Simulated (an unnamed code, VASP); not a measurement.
**ZrAl3B3N: VASP beside the unnamed code**

```
CELL_PARAMETERS angstrom
4.91914 0.00000 0.00000
-2.45957 4.26010 0.00000
0.00000 0.00000 5.67893
ATOMIC_POSITIONS crystal
Zr 0.00000 0.00000 0.50000
Al 0.59321 0.00000 0.00000
Al 0.00000 0.59321 0.00000
Al 0.40679 0.40679 0.00000
B 0.60951 0.00000 0.50000
B 0.00000 0.60951 0.50000
B 0.39049 0.39049 0.50000
N 0.00000 0.00000 0.00000
```

Alike in both runs: task relaxation of cell and atoms; functional PBE; k mesh 3 × 3 × 2; occupations gaussian, width 0.15 eV; no spin polarisation.

|  | VASP | unnamed code |
| --- | --- | --- |
| version | VASP 6.6.1 | unnamed code |
| potentials or method | VASP PAW PBE potentials, release 64 (Zr_sv, Al, B, N) | scalar-relativistic, plane waves, PAW |
| plane-wave cutoff (eV) | 600 | 420 |
| valence electrons in the cell | 35 | 35 |

```csv
,VASP,unnamed code,unnamed code less VASP
"gap on the k mesh at the Fermi level, each at its own relaxed structure (eV)",none,none,-
relaxed volume (Å³/atom),12.33,12.31,-0.023
relaxed length of the cell vector where the two differ most in proportion (Å),4.513,4.509,-0.0047
```

A gap of «none» marks a metal or a gap that the smearing closes.

The k mesh is coarse, so the values compare programs but aren't converged. Noted on VASP's run: the volume moved by over 15 %.

Cost of the runs:

- unnamed code: 41 s of wall time on 1 thread of an Intel Xeon at 2.5 GHz (Skylake/Cascade Lake), started by `dft run input.yaml --threads 1 --pin off --max-ram 2560MiB --backend cpu --events-out ev --progress --plain --runs-dir out`.

Each time is that of a single run on a host shared with other jobs, which can slow it. The unnamed code's time covers its whole relaxation, of 9 steps. The unnamed code was a development build.
